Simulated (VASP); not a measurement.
# SnTe in VASP: a series of runs

Runs on SnTe. Level: PBE. Tasks: single point.

Everything below comes from runs of VASP 6.6.1. Logs are shortened: lines on timing, memory, paths and dates and some standing lists are left out, and cuts for length are marked.

## 1. The cell of the first run

The cell holds a slab with vacuum, 4 atoms: a = 4.456 Å, b = 4.456 Å, c = 15.151 Å, α = 90.00°, β = 90.00°, γ = 90.00°.

## 2. Single point, PBE

INCAR reads:

```
SYSTEM = SnTe
ALGO     = Normal         ! electronic algorithm
DIPOL    = 0.5 0.5 0.500
EDIFF    = 1E-6           ! SCF threshold, eV
EFIELD   = -0.1         
ENCUT    = 400            ! plane-wave cutoff, eV
GGA      = PE             ! functional
GGA_COMPAT= .FALSE.      
IDIPOL   = 3            
ISIF     = 2              ! what is computed and relaxed
ISMEAR   = -1             ! smearing method
LASPH    = .TRUE.         ! aspherical terms in the spheres
LCHARG   = .FALSE.        ! write CHGCAR
LDIPOL   = .TRUE.       
LREAL    = .FALSE.        ! projectors in reciprocal space
LWAVE    = .FALSE.        ! write WAVECAR
NBANDS   = 28             ! bands
NELM     = 120            ! most SCF steps
NELMDL   = -8           
PREC     = Accurate       ! precision mode
SIGMA    = 0.1            ! smearing width, eV
```

KPOINTS reads:

```
k-points
0
G
  4 4 1
  0 0 0
```

POSCAR reads:

```
SnTe
1.0
    4.4559748030      0.0000000000      0.0000000000
    0.0000000000      4.4559748030      0.0000000000
    0.0000000000      0.0000000000     15.1508500000
Sn Te
2 2
Direct
    0.0000000000      0.0000000000      0.3960173852
    0.5000000000      0.5000000000      0.6039826148
    0.5000000000      0.5000000000      0.3960173852
    0.0000000000      0.0000000000      0.6039826148
```

Potentials or basis: VASP PAW PBE potentials, release 64 (Sn_d, Te).

The run is started by

```console
$ cat potpaw_PBE.64/Sn_d/POTCAR potpaw_PBE.64/Te/POTCAR > POTCAR
$ mpirun -np 1 vasp_std > vasp.out
```

OUTCAR:

```text
SYSTEM = SnTe
   EDIFF = 1E-6
   ENCUT = 400
   GGA = PE
   ISIF = 2
   ISMEAR = -1
   LASPH = .TRUE.
   LREAL = .FALSE.
   NELM = 120
   NELMDL = -8
   PREC = Accurate

 ion  position               nearest neighbor table
   1  0.000  0.000  0.396-   4 3.15   3 3.15   3 3.15   3 3.15   3 3.15
   2  0.500  0.500  0.604-   3 3.15   4 3.15   4 3.15   4 3.15   4 3.15
   3  0.500  0.500  0.396-   2 3.15   1 3.15   1 3.15   1 3.15   1 3.15
   4  0.000  0.000  0.604-   1 3.15   2 3.15   2 3.15   2 3.15   2 3.15

  LATTYP: Found a simple tetragonal cell.
 ALAT       =     4.4559748030
 C/A-ratio  =     3.4001202138

  Lattice vectors:

 A1 = (   4.4559748030,   0.0000000000,   0.0000000000)
 A2 = (   0.0000000000,   4.4559748030,   0.0000000000)
 A3 = (   0.0000000000,   0.0000000000,  15.1508500000)

Analysis of symmetry for initial positions (statically):
=====================================================================
 Subroutine PRICEL returns:
 Original cell was already a primitive cell.

 Routine SETGRP: Setting up the symmetry group for a
 simple tetragonal supercell.

 Subroutine GETGRP returns: Found 16 space group operations
 (whereof  8 operations were pure point group operations)
 out of a pool of 16 trial point group operations.

The static configuration has the point symmetry C_4v.
 The point group associated with its full space group is D_4h.

Analysis of symmetry for dynamics (positions and initial velocities):
=====================================================================
 An external electric field (EFIELD) may reduce the allowed symmetry operations
 Subroutine PRICEL returns:
 Original cell was already a primitive cell.

 Routine SETGRP: Setting up the symmetry group for a
 simple tetragonal supercell.

 Subroutine GETGRP returns: Found  8 space group operations
 (whereof  8 operations were pure point group operations)
 out of a pool of 16 trial point group operations.

The dynamic configuration has the point symmetry C_4v.

 Subroutine INISYM returns: Found  8 space group operations
 (whereof  8 operations are pure point group operations),
 and found     1 'primitive' translations

----------------------------------------------------------------------------------------

                                     Primitive cell

  volume of cell :     300.8309

  direct lattice vectors                    reciprocal lattice vectors
     4.455974803  0.000000000  0.000000000     0.224417786  0.000000000  0.000000000
     0.000000000  4.455974803  0.000000000     0.000000000  0.224417786  0.000000000
     0.000000000  0.000000000 15.150850000     0.000000000  0.000000000  0.066002898

  length of vectors
     4.455974803  4.455974803 15.150850000     0.224417786  0.224417786  0.066002898

  position of ions in fractional coordinates (direct lattice)
     0.000000000  0.000000000  0.396017385
     0.500000000  0.500000000  0.603982615
     0.500000000  0.500000000  0.396017385
     0.000000000  0.000000000  0.603982615

  ion indices of the primitive-cell ions
   primitive index   ion index
                 1           1
                 2           2
                 3           3
                 4           4

----------------------------------------------------------------------------------------

 KPOINTS: k-points

Automatic generation of k-mesh.
 Grid dimensions read from file:
 generate k-points for:    4    4    1

 Generating k-lattice:

  Cartesian coordinates                     Fractional coordinates (reciprocal lattice)
     0.056104447  0.000000000  0.000000000     0.250000000  0.000000000  0.000000000
     0.000000000  0.056104447  0.000000000     0.000000000  0.250000000  0.000000000
     0.000000000  0.000000000  0.066002898     0.000000000  0.000000000  1.000000000

  Length of vectors
     0.056104447  0.056104447  0.066002898

  Shift w.r.t. Gamma in fractional coordinates (k-lattice)
     0.000000000  0.000000000  0.000000000

 Subroutine IBZKPT returns following result:
 ===========================================

 Found      6 irreducible k-points:

 Following reciprocal coordinates:
            Coordinates               Weight
  0.000000  0.000000  0.000000      1.000000
  0.250000  0.000000  0.000000      4.000000
  0.500000  0.000000  0.000000      2.000000
  0.250000  0.250000  0.000000      4.000000
  0.500000  0.250000  0.000000      4.000000
  0.500000  0.500000  0.000000      1.000000
   k-points           NKPTS =      6   k-points in BZ     NKDIM =      6   number of bands    NBANDS=     28
   number of dos      NEDOS =    301   number of ions     NIONS =      4
   total plane-waves  NPLWV =  90000
   dimension x,y,z NGX =    30 NGY =   30 NGZ =  100
   dimension x,y,z NGXF=    60 NGYF=   60 NGZF=  200
   ions per type =               2   2
   NGX,Y,Z   is equivalent  to a cutoff of  11.19, 11.19, 10.97 a.u.
   NGXF,Y,Z  is equivalent  to a cutoff of  22.39, 22.39, 21.95 a.u.
 SYSTEM =  SnTe
   PREC   = accura    normal or accurate (medium, high low for compatibility)
   ISTART =      0    job   : 0-new  1-cont  2-samecut
   ICHARG =      2    charge: 1-file 2-atom 10-const
   ISPIN  =      1    spin polarized calculation?
   LNONCOLLINEAR =      F non collinear calculations
   LSORBIT =      F    spin-orbit coupling
   LASPH  =      T    aspherical Exc in radial PAW
   ENCUT  =  400.0 eV  29.40 Ry    5.42 a.u.   7.27  7.27 24.71*2*pi/ulx,y,z
   NELM   =    120;   NELMIN=  2; NELMDL= -8     # of ELM steps
   EDIFF  = 0.1E-05   stopping-criterion for ELM
   LREAL  =      F    real-space projection
   EDIFFG = 0.1E-04   stopping-criterion for IOM
   NSW    =      0    number of steps for IOM
   IBRION =     -1    ionic relax: 0-MD 1-quasi-New 2-CG
   NFREE  =      0    steps in history (QN), initial steepest desc. (CG)
   ISIF   =      2    stress and relaxation
   ISYM   =      2    0-nonsym 1-usesym 2-fastsym
   POTIM  = 0.5000    time-step for ionic-motion
   TEBEG  =    0.0;   TEEND  =   0.0 temperature during run
   PSTRESS=    0.0 pullay stress
   NELECT =      40.0000    total number of electrons
   NUPDOWN=      -1.0000    fix difference up-down
   EMIN   =  10.00;   EMAX   =-10.00  energy-range for DOS
   EFERMI =   0.00;   METHOD = LEGACY
   ISMEAR =    -1;   SIGMA  =   0.10  broadening in eV -4-tet -1-fermi 0-gaus
   EFERMI_NEDOS =   21; number of points for ismear=-14 and -15
   IALGO  =     38    algorithm
   IMIX   =      4    mixing-type and parameters
     AMIX     =   0.40;   BMIX     =  1.00
     AMIX_MAG =   1.60;   BMIX_MAG =  1.00
  volume/ion in A,a.u.               =      75.21       507.53
  Fermi-wavevector in a.u.,A,eV,Ry     =   0.835579  1.579015  9.499475  0.698192
  Thomas-Fermi vector in A             =   1.949160
   LORBIT       =      0    0 simple, 1 ext, 2 COOP (PROOUT), +10 PAW based schemes
   GGA     = PE    functional components
   LHFCALC =     F    Hartree Fock is set to
   AEXX    =    0.0000 exact exchange contribution
   IVDW    =     0    specifies the selected vdW correction
   LEPSILON=     F    determine dielectric tensor
   LRPA    =     F    only Hartree local field effects (RPA)
 non-spin polarized calculation
  energy-cutoff  :      400.00
  volume of cell :      300.83
 maximum number of plane-waves:      5484
 NGX is ok and might be reduce to    30

 dipolmoment           0.000000      0.000000      0.000000 electrons x Angstroem

 number of electron      39.9999968 magnetization

 dipolmoment           0.000000      0.000000     -0.068012 electrons x Angstroem

 Free energy of the ion-electron system (eV)
  ---------------------------------------------------
  ext. energy  EPLUGINS =         0.00000000
  ---------------------------------------------------
  free energy    TOTEN  =       -14.64580526 eV

  energy without entropy =      -14.63572402  energy(sigma->0) =      -14.64076464

 E-fermi :   0.6716     XC(G=0):  -4.7627

 val. band max:        0.2685006777   @ k =   0.5000   0.0000   0.0000
 cond. band min:       1.0862556915   @ k =   0.2500   0.0000   0.0000
 fundamental gap:      0.8177550138
 Fermi energy:         0.6716400693

 k-point     1 :       0.0000    0.0000    0.0000
  band No.  band energies     occupation
      1     -21.2541      2.00000
      2     -21.2452      2.00000
      3     -21.2272      2.00000
      4     -21.2272      2.00000
      5     -21.2215      2.00000
      6     -21.2215      2.00000
[... 20 lines left out ...]
     27       4.7592      0.00000
     28       4.8895      0.00000

 k-point     2 :       0.2500    0.0000    0.0000
  band No.  band energies     occupation
      1     -21.2510      2.00000
      2     -21.2444      2.00000
      3     -21.2276      2.00000
      4     -21.2266      2.00000
      5     -21.2233      2.00000
      6     -21.2222      2.00000
[... 20 lines left out ...]
     27       4.0953      0.00000
     28       5.2265      0.00000

 k-point     3 :       0.5000    0.0000    0.0000
  band No.  band energies     occupation
      1     -21.2474      2.00000
      2     -21.2445      2.00000
      3     -21.2276      2.00000
      4     -21.2256      2.00000
      5     -21.2254      2.00000
      6     -21.2234      2.00000
[... 20 lines left out ...]
     27       5.3728      0.00000
     28       5.4463      0.00000

 k-point     4 :       0.2500    0.2500    0.0000
  band No.  band energies     occupation
      1     -21.2485      2.00000
      2     -21.2433      2.00000
      3     -21.2286      2.00000
      4     -21.2267      2.00000
      5     -21.2243      2.00000
      6     -21.2219      2.00000
[... 20 lines left out ...]
     27       4.9835      0.00000
     28       5.6000      0.00000

 k-point     5 :       0.5000    0.2500    0.0000
  band No.  band energies     occupation
      1     -21.2457      2.00000
      2     -21.2428      2.00000
      3     -21.2288      2.00000
      4     -21.2284      2.00000
      5     -21.2232      2.00000
      6     -21.2229      2.00000
[... 20 lines left out ...]
     27       5.0315      0.00000
     28       5.0719      0.00000

 k-point     6 :       0.5000    0.5000    0.0000
  band No.  band energies     occupation
      1     -21.2443      2.00000
      2     -21.2413      2.00000
      3     -21.2299      2.00000
      4     -21.2299      2.00000
      5     -21.2224      2.00000
      6     -21.2224      2.00000
[... 20 lines left out ...]
     27       6.5935      0.00000
     28       6.5935      0.00000

------------------------ aborting loop because EDIFF is reached ----------------------------------------

 vacuum level on the upper side and lower side of the slab       (xc-potential included)         0.229        -0.680

  FORCE on cell =-STRESS in cart. coord.  units (eV):
  Direction    XX          YY          ZZ          XY          YZ          ZX
  --------------------------------------------------------------------------------------
  -------------------------------------------------------------------------------------
  Total        1.7091949      1.7091949     -3.5119329      0.0000000     -0.0000000      0.0000000
  in kB        9.1028991      9.1028991    -18.7039933      0.0000000     -0.0000000      0.0000000
  external PRESSURE =      -0.1660650 kB  Pullay stress =       0.0000000 kB

 VOLUME and BASIS-vectors are now :
 -----------------------------------------------------------------------------
  energy-cutoff  :      400.00
  volume of cell :      300.83
      direct lattice vectors                 reciprocal lattice vectors
     4.455974803  0.000000000  0.000000000     0.224417786  0.000000000  0.000000000
     0.000000000  4.455974803  0.000000000     0.000000000  0.224417786  0.000000000
     0.000000000  0.000000000 15.150850000     0.000000000  0.000000000  0.066002898

 POSITION                                       TOTAL-FORCE (eV/Angst)
 -----------------------------------------------------------------------------------
      0.00000      0.00000      6.00000         0.000000      0.000000      0.692810
      2.22799      2.22799      9.15085         0.000000     -0.000000     -0.660535
      2.22799      2.22799      6.00000         0.000000      0.000000      0.405954
      0.00000      0.00000      9.15085         0.000000      0.000000     -0.438229
 -----------------------------------------------------------------------------------
    total drift:                                0.000000      0.000000     -0.000110

  FREE ENERGIE OF THE ION-ELECTRON SYSTEM (eV)
  ---------------------------------------------------
  free  energy   TOTEN  =       -14.6458052575 eV

  energy  without entropy=      -14.6357240231  energy(sigma->0) =      -14.64076464

 vacuum level on the upper side and lower side of the slab         4.621         3.743
```

It took 52 s on 1 thread of Intel Xeon 8481C, shared host; peak memory 0.28 GiB.

Results:

```yaml
Free_energy: -14.6458 eV
Largest_force: 0.693 eV/Å
Band_gap_on_the_k_mesh: 0.82 eV (least direct gap 1.19 eV)
```

Forces on the atoms (eV/Å):
```
Sn   0.000  0.000  0.693
Sn   0.000  0.000 -0.661
Te   0.000  0.000  0.406
Te   0.000  0.000 -0.438
```

Caveat: spin-orbit coupling is left out, which moves the levels of the heavy elements.

## 3. Single point, PBE

INCAR reads:

```
SYSTEM = SnTe
ALGO = Normal
DIPOL = 0.5 0.5 0.500
EDIFF = 1E-6
EFIELD = 0.1
ENCUT = 400
GGA = PE
GGA_COMPAT = .FALSE.
IDIPOL = 3
ISIF = 2
ISMEAR = -1
LASPH = .TRUE.
LCHARG = .FALSE.
LDIPOL = .TRUE.
LREAL = .FALSE.
LWAVE = .FALSE.
NBANDS = 28
NELM = 120
NELMDL = -8
PREC = Accurate
SIGMA = 0.1
```

KPOINTS is that of step 2.

POSCAR is that of step 2.

Potentials or basis: VASP PAW PBE potentials, release 64 (Sn_d, Te).

The run is started by

```console
$ cat potpaw_PBE.64/Sn_d/POTCAR potpaw_PBE.64/Te/POTCAR > POTCAR
$ mpirun -np 1 vasp_std > vasp.out
```

Wall time 67 s (1 thread of Intel Xeon 8481C, shared host); peak memory 0.28 GiB.

It converged, with:

| Property | Result |
| --- | --- |
| Free energy | -14.6458 eV |
| Largest force | 0.693 eV/Å |
| Band gap on the k mesh | 0.82 eV (least direct gap 1.19 eV) |

Forces in eV/Å, atoms in the order of the input:
```
Sn   0.000  0.000  0.661
Sn   0.000  0.000 -0.693
Te   0.000  0.000  0.438
Te   0.000  0.000 -0.406
```

Levels at points of the mesh, in eV from the valence-band top:
```tsv
k point	band 16	band 17	band 18	band 19	band 20	band 21	band 22	band 23	band 24	band 25
(0.00, 0.00, 0.00)	-2.74	-2.74	-1.91	-1.91	-0.78	1.03	3.23	3.34	4.14	4.24
(0.50, 0.00, 0.00)	-2.14	-1.15	-1.14	-0.01	0.00	1.19	1.20	1.22	1.23	1.65
(0.50, 0.50, 0.00)	-4.56	-3.62	-3.62	-1.68	-1.67	2.28	2.29	3.74	3.74	5.51
```

Caveat: spin-orbit coupling is left out, which moves the levels of the heavy elements.
